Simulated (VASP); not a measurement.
# MgSe in VASP: further runs

Aim: see how the results for MgSe move with the level of theory and the settings. Levels: r2SCAN, PBE. Tasks: single point.

Program: VASP 6.6.1. These are calculated values, not measurements. Logs are shortened: lines on timing, memory, paths and dates and some standing lists are left out, and cuts for length are marked.

## (1) The cell of the first run

It takes space group Fm-3m (No. 225, cubic). The conventional cell has a = 5.363 Å, b = 5.363 Å, c = 5.363 Å, α = 90.00°, β = 90.00°, γ = 90.00°. Mg (site symmetry m-3m) has 6 Se at 2.68 Å within 3.5 Å. Se (site symmetry m-3m) has 6 Mg at 2.68 Å within 3.5 Å.

## (2) Single point, r2SCAN (strain -2.0%)

File POSCAR:

```
MgSe
1.0
    0.0000000000      2.6815439885      2.6815439885
    2.6815439885      0.0000000000      2.6815439885
    2.6815439885      2.6815439885      0.0000000000
Mg Se
1 1
Direct
    0.0000000000      0.0000000000      0.0000000000
    0.5000000000      0.5000000000      0.5000000000
```

File INCAR.step1:

```
SYSTEM = MgSe
PREC = Accurate
ENCUT = 660
ISMEAR = 0
SIGMA = 0.01
LREAL = .FALSE.
LASPH = .TRUE.
NELM = 120
NBANDS = 11
GGA = PE
ALGO = Normal
EDIFF = 1E-5
LWAVE = .TRUE.
LCHARG = .FALSE.
GGA_COMPAT = .FALSE.
```

File INCAR.step2:

```
SYSTEM = MgSe
PREC = Accurate
ENCUT = 660
EDIFF = 1E-6
ISMEAR = 0
SIGMA = 0.01
LREAL = .FALSE.
LASPH = .TRUE.
NELM = 120
ALGO = Normal
ISIF = 2
LWAVE = .FALSE.
LCHARG = .FALSE.
METAGGA = R2SCAN
LMIXTAU = .TRUE.
NBANDS = 11
ISTART = 1
GGA_COMPAT = .FALSE.
```

File KPOINTS:

```
Automatic mesh
0
G
  8 8 8
  0 0 0
```

Potentials or basis: VASP PAW PBE potentials, release 64 (Mg, Se).

The run is started by

```bash
$ cat potpaw_PBE.64/Mg/POTCAR potpaw_PBE.64/Se/POTCAR > POTCAR
$ cp INCAR.step1 INCAR
$ mpirun -np 1 vasp_std > vasp.out
$ cp INCAR.step2 INCAR
$ mpirun -np 1 vasp_std > vasp.out
```

OUTCAR:

```text
SYSTEM = MgSe
   PREC = Accurate
   ENCUT = 660
   EDIFF = 1E-6
   ISMEAR = 0
   LREAL = .FALSE.
   LASPH = .TRUE.
   NELM = 120
   ISIF = 2
   METAGGA = R2SCAN
   ISTART = 1

 ion  position               nearest neighbor table
   1  0.000  0.000  0.000-   2 2.68   2 2.68   2 2.68   2 2.68   2 2.68   2 2.68
   2  0.500  0.500  0.500-   1 2.68   1 2.68   1 2.68   1 2.68   1 2.68   1 2.68

  LATTYP: Found a face centered cubic cell.
 ALAT       =     5.3630879770

  Lattice vectors:

 A1 = (   0.0000000000,   2.6815439885,   2.6815439885)
 A2 = (   2.6815439885,   0.0000000000,   2.6815439885)
 A3 = (   2.6815439885,   2.6815439885,   0.0000000000)

Analysis of symmetry for initial positions (statically):
=====================================================================
 Subroutine PRICEL returns:
 Original cell was already a primitive cell.

 Routine SETGRP: Setting up the symmetry group for a
 face centered cubic supercell.

 Subroutine GETGRP returns: Found 48 space group operations
 (whereof 48 operations were pure point group operations)
 out of a pool of 48 trial point group operations.

The static configuration has the point symmetry O_h .

Analysis of symmetry for dynamics (positions and initial velocities):
=====================================================================
 Subroutine PRICEL returns:
 Original cell was already a primitive cell.

 Routine SETGRP: Setting up the symmetry group for a
 face centered cubic supercell.

 Subroutine GETGRP returns: Found 48 space group operations
 (whereof 48 operations were pure point group operations)
 out of a pool of 48 trial point group operations.

The dynamic configuration has the point symmetry O_h .

 Subroutine INISYM returns: Found 48 space group operations
 (whereof 48 operations are pure point group operations),
 and found     1 'primitive' translations

----------------------------------------------------------------------------------------

                                     Primitive cell

  volume of cell :      38.5642

  direct lattice vectors                    reciprocal lattice vectors
     0.000000000  2.681543989  2.681543989    -0.186459742  0.186459742  0.186459742
     2.681543989  0.000000000  2.681543989     0.186459742 -0.186459742  0.186459742
     2.681543989  2.681543989  0.000000000     0.186459742  0.186459742 -0.186459742

  length of vectors
     3.792275877  3.792275877  3.792275877     0.322957747  0.322957747  0.322957747

  position of ions in fractional coordinates (direct lattice)
     0.000000000  0.000000000  0.000000000
     0.500000000  0.500000000  0.500000000

  ion indices of the primitive-cell ions
   primitive index   ion index
                 1           1
                 2           2

----------------------------------------------------------------------------------------

 KPOINTS: Automatic mesh

Automatic generation of k-mesh.
 Grid dimensions read from file:
 generate k-points for:    8    8    8

 Generating k-lattice:

  Cartesian coordinates                     Fractional coordinates (reciprocal lattice)
    -0.023307468  0.023307468  0.023307468     0.125000000  0.000000000  0.000000000
     0.023307468 -0.023307468  0.023307468     0.000000000  0.125000000  0.000000000
     0.023307468  0.023307468 -0.023307468     0.000000000  0.000000000  0.125000000

  Length of vectors
     0.040369718  0.040369718  0.040369718

  Shift w.r.t. Gamma in fractional coordinates (k-lattice)
     0.000000000  0.000000000  0.000000000

 Subroutine IBZKPT returns following result:
 ===========================================

 Found     29 irreducible k-points:

 Following reciprocal coordinates:
            Coordinates               Weight
  0.000000  0.000000  0.000000      1.000000
  0.125000  0.000000  0.000000      8.000000
  0.250000  0.000000  0.000000      8.000000
  0.375000  0.000000  0.000000      8.000000
  0.500000  0.000000  0.000000      4.000000
  0.125000  0.125000  0.000000      6.000000
[... 16 lines left out ...]
  0.500000  0.250000  0.125000     48.000000
 -0.375000  0.250000  0.125000     24.000000
 [... further k-points ...]
   k-points           NKPTS =     29   k-points in BZ     NKDIM =     29   number of bands    NBANDS=     11
   number of dos      NEDOS =    301   number of ions     NIONS =      2
   total plane-waves  NPLWV =  32768
   dimension x,y,z NGX =    32 NGY =   32 NGZ =   32
   dimension x,y,z NGXF=    64 NGYF=   64 NGZF=   64
   ions per type =               1   1
   NGX,Y,Z   is equivalent  to a cutoff of  14.03, 14.03, 14.03 a.u.
   NGXF,Y,Z  is equivalent  to a cutoff of  28.06, 28.06, 28.06 a.u.
 SYSTEM =  MgSe
   PREC   = accura    normal or accurate (medium, high low for compatibility)
   ISTART =      1    job   : 0-new  1-cont  2-samecut
   ICHARG =      0    charge: 1-file 2-atom 10-const
   ISPIN  =      1    spin polarized calculation?
   LNONCOLLINEAR =      F non collinear calculations
   LSORBIT =      F    spin-orbit coupling
   LASPH  =      T    aspherical Exc in radial PAW
   ENCUT  =  660.0 eV  48.51 Ry    6.96 a.u.   7.94  7.94  7.94*2*pi/ulx,y,z
   NELM   =    120;   NELMIN=  2; NELMDL=  0     # of ELM steps
   EDIFF  = 0.1E-05   stopping-criterion for ELM
   LREAL  =      F    real-space projection
   EDIFFG = 0.1E-04   stopping-criterion for IOM
   NSW    =      0    number of steps for IOM
   IBRION =     -1    ionic relax: 0-MD 1-quasi-New 2-CG
   NFREE  =      0    steps in history (QN), initial steepest desc. (CG)
   ISIF   =      2    stress and relaxation
   ISYM   =      2    0-nonsym 1-usesym 2-fastsym
   POTIM  = 0.5000    time-step for ionic-motion
   TEBEG  =    0.0;   TEEND  =   0.0 temperature during run
   PSTRESS=    0.0 pullay stress
   NELECT =       8.0000    total number of electrons
   NUPDOWN=      -1.0000    fix difference up-down
   EMIN   =  10.00;   EMAX   =-10.00  energy-range for DOS
   EFERMI =   0.00;   METHOD = LEGACY
   ISMEAR =     0;   SIGMA  =   0.01  broadening in eV -4-tet -1-fermi 0-gaus
   EFERMI_NEDOS =   21; number of points for ismear=-14 and -15
   IALGO  =     38    algorithm
   IMIX   =      4    mixing-type and parameters
     AMIX     =   0.40;   BMIX     =  1.00
     AMIX_MAG =   1.60;   BMIX_MAG =  1.00
  volume/ion in A,a.u.               =      19.28       130.12
  Fermi-wavevector in a.u.,A,eV,Ry     =   0.969118  1.831367 12.778446  0.939189
  Thomas-Fermi vector in A             =   2.099144
   LORBIT       =      0    0 simple, 1 ext, 2 COOP (PROOUT), +10 PAW based schemes
   METAGGA = R2SCAN    functional components
   LHFCALC =     F    Hartree Fock is set to
   AEXX    =    0.0000 exact exchange contribution
   IVDW    =     0    specifies the selected vdW correction
   LEPSILON=     F    determine dielectric tensor
   LRPA    =     F    only Hartree local field effects (RPA)
 non-spin polarized calculation
 Gauss-broadening in eV      SIGMA  =   0.01
  energy-cutoff  :      660.00
  volume of cell :       38.56
 maximum number of plane-waves:      1524
   NGX = 15   NGY = 15   NGZ = 15

 number of electron       8.0000000 magnetization

 Free energy of the ion-electron system (eV)
  ---------------------------------------------------
  ext. energy  EPLUGINS =         0.00000000
  ---------------------------------------------------
  free energy    TOTEN  =       -21.35371226 eV

  energy without entropy =      -21.35371226  energy(sigma->0) =      -21.35371226

 E-fermi :   3.4982     XC(G=0): -10.0700

 val. band max:        3.3922943975   @ k =   0.0000   0.0000   0.0000
 cond. band min:       5.9377822105   @ k =   0.5000   0.5000   0.0000
 fundamental gap:      2.5454878130
 Fermi energy:         3.4981665335

 k-point     1 :       0.0000    0.0000    0.0000
  band No.  band energies     occupation
      1     -10.2875      2.00000
      2       3.3923      2.00000
      3       3.3923      2.00000
      4       3.3923      2.00000
      5       7.2552      0.00000
      6      11.3919      0.00000
      7      11.3919      0.00000
      8      11.3919      0.00000
      9      14.0518      0.00000
     10      14.0518      0.00000
     11      15.4495      0.00000

 k-point     2 :       0.1250    0.0000    0.0000
  band No.  band energies     occupation
      1     -10.1377      2.00000
      2       2.2035      2.00000
      3       3.2759      2.00000
      4       3.2759      2.00000
      5       8.1244      0.00000
      6      11.1691      0.00000
      7      11.6592      0.00000
      8      11.6592      0.00000
      9      13.1568      0.00000
     10      13.1568      0.00000
     11      15.5230      0.00000

 k-point     3 :       0.2500    0.0000    0.0000
  band No.  band energies     occupation
      1      -9.7339      2.00000
      2       0.2776      2.00000
      3       3.0239      2.00000
      4       3.0239      2.00000
      5       8.4434      0.00000
      6      11.1640      0.00000
      7      11.1640      0.00000
      8      12.2678      0.00000
      9      13.7870      0.00000
     10      13.7870      0.00000
     11      14.6864      0.00000

 k-point     4 :       0.3750    0.0000    0.0000
  band No.  band energies     occupation
      1      -9.2453      2.00000
      2      -1.2609      2.00000
      3       2.8038      2.00000
      4       2.8038      2.00000
      5       8.1246      0.00000
      6      10.4290      0.00000
      7      10.4290      0.00000
      8      13.5661      0.00000
      9      14.9465      0.00000
     10      15.8785      0.00000
     11      15.8785      0.00000

 k-point     5 :       0.5000    0.0000    0.0000
  band No.  band energies     occupation
      1      -9.0053      2.00000
      2      -1.8665      2.00000
      3       2.7200      2.00000
      4       2.7200      2.00000
      5       7.9818      0.00000
      6      10.1638      0.00000
      7      10.1638      0.00000
      8      13.4439      0.00000
      9      16.3097      0.00000
     10      18.6587      0.00000
     11      18.6589      0.00000
[... 211 lines left out ...]
 k-point    21 :       0.5000    0.5000    0.0000
  band No.  band energies     occupation
      1      -8.6271      2.00000
      2      -1.2110      2.00000
      3       1.4442      2.00000
      4       1.4442      2.00000
      5       5.9378      0.00000
      6       7.7696      0.00000
      7      16.7652      0.00000
      8      16.8868      0.00000
      9      17.1736      0.00000
     10      17.1736      0.00000
     11      20.4263      0.00000

 k-point    22 :       0.3750    0.2500    0.1250
  band No.  band energies     occupation
      1      -9.4171      2.00000
      2       0.0015      2.00000
      3       1.7192      2.00000
      4       2.6125      2.00000
      5       9.1563      0.00000
      6      10.0120      0.00000
      7      10.6082      0.00000
      8      12.8269      0.00000
      9      13.8083      0.00000
     10      16.9869      0.00000
     11      17.7506      0.00000

 k-point    23 :       0.5000    0.2500    0.1250
  band No.  band energies     occupation
      1      -9.0039      2.00000
      2      -0.9044      2.00000
      3       1.1391      2.00000
      4       2.2506      2.00000
      5       8.9465      0.00000
      6       9.8977      0.00000
      7      11.4073      0.00000
      8      12.7267      0.00000
      9      15.4870      0.00000
     10      17.3613      0.00000
     11      18.2259      0.00000

 k-point    24 :      -0.3750    0.2500    0.1250
  band No.  band energies     occupation
      1      -8.8079      2.00000
      2      -1.3216      2.00000
      3       0.9906      2.00000
      4       2.0637      2.00000
      5       8.8969      0.00000
      6       9.5986      0.00000
      7      12.0203      0.00000
      8      13.5079      0.00000
      9      15.5691      0.00000
     10      16.5914      0.00000
     11      18.8833      0.00000

 [... further k-points ...]
[... 5 lines left out ...]
  --------------------------------------------------------------------------------------
  -------------------------------------------------------------------------------------
  Total        1.0102898      1.0102898      1.0102898      0.0000000     -0.0000000      0.0000000
  in kB       41.9731702     41.9731702     41.9731702      0.0000000     -0.0000000      0.0000000
  external PRESSURE =      41.9731702 kB  Pullay stress =       0.0000000 kB

 VOLUME and BASIS-vectors are now :
 -----------------------------------------------------------------------------
  energy-cutoff  :      660.00
  volume of cell :       38.56
      direct lattice vectors                 reciprocal lattice vectors
     0.000000000  2.681543989  2.681543989    -0.186459742  0.186459742  0.186459742
     2.681543989  0.000000000  2.681543989     0.186459742 -0.186459742  0.186459742
     2.681543989  2.681543989  0.000000000     0.186459742  0.186459742 -0.186459742

 POSITION                                       TOTAL-FORCE (eV/Angst)
 -----------------------------------------------------------------------------------
      0.00000      0.00000      0.00000        -0.000000     -0.000000     -0.000000
      2.68154      2.68154      2.68154         0.000000      0.000000      0.000000
 -----------------------------------------------------------------------------------
    total drift:                               -0.000000     -0.000000      0.000000

  FREE ENERGIE OF THE ION-ELECTRON SYSTEM (eV)
  ---------------------------------------------------
  free  energy   TOTEN  =       -21.3537122645 eV

  energy  without entropy=      -21.3537122645  energy(sigma->0) =      -21.35371226
```

It took 43 s on 1 thread of Intel Xeon Platinum 8559C (Emerald Rapids), shared host; peak memory 0.19 GiB.

Results:

```
Free energy            : -21.3537 eV
Pressure               : 4.2 GPa
Band gap on the k mesh : 2.55 eV, indirect (least direct gap 3.86 eV)
```

Caveat: the cell differs from its parent crystal (strain -2.0%); the PAW data sets were made with another functional, which shifts forces and pressure a little. A k mesh can miss the band edges.

(Part 1 of 2 ends here.)
